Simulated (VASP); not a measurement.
# Au: single point with revPBE

Au:

```
Au
1.0
    -2.98229    3.39491    1.35194
     3.39491   -2.98229    1.35194
     1.95465    1.95465   -0.59624
Au
2
Cartesian
  3.3469 -2.9343 1.3519
  -0.3627 2.7299 1.0538
```

| Item | Value |
| --- | --- |
| Program | VASP 6.6.1 |
| Task | single point |
| Functional | revPBE |
| Potentials or basis | VASP PAW PBE potentials, release 64 (Au) |
| Cutoff | 500 eV |
| k mesh | 13 × 13 × 12 |
| Occupations | fermi-dirac, width 0.1 eV |
| Spin | no spin polarisation |

```yaml
Pressure: 12.0 GPa
Largest_force: 0.068 eV/Å
Band_gap_on_the_k_mesh: zero (bands 11 and 12 overlap by 5.48 eV)
```

Forces on the atoms (eV/Å):
```
Au   0.048 -0.048  0.000
Au  -0.048  0.048  0.000
```

Stress tensor (GPa, compression positive):
```
12.04 -1.18  0.15
-1.18 12.04  0.15
 0.15  0.15 11.82
```

Levels at points of the mesh, in eV from the Fermi level:
```tsv
k point	band 9	band 10	band 11	band 12	band 13	band 14
(0.00, 0.00, 0.00)	-2.35	-2.10	-1.48	0.05	3.96	11.19
(0.00, 0.00, 0.50)	-2.09	-2.09	0.18	0.18	6.66	6.66
```

Wall time 5 min on 1 thread of Oxide Virtual Turin-like Processor, on a shared host, peak memory 0.37 GiB.

Caveat: the cell stands under pressure; the PAW data sets were made with another functional, which shifts forces and pressure a little; spin-orbit coupling is left out, which moves the levels of the heavy elements.
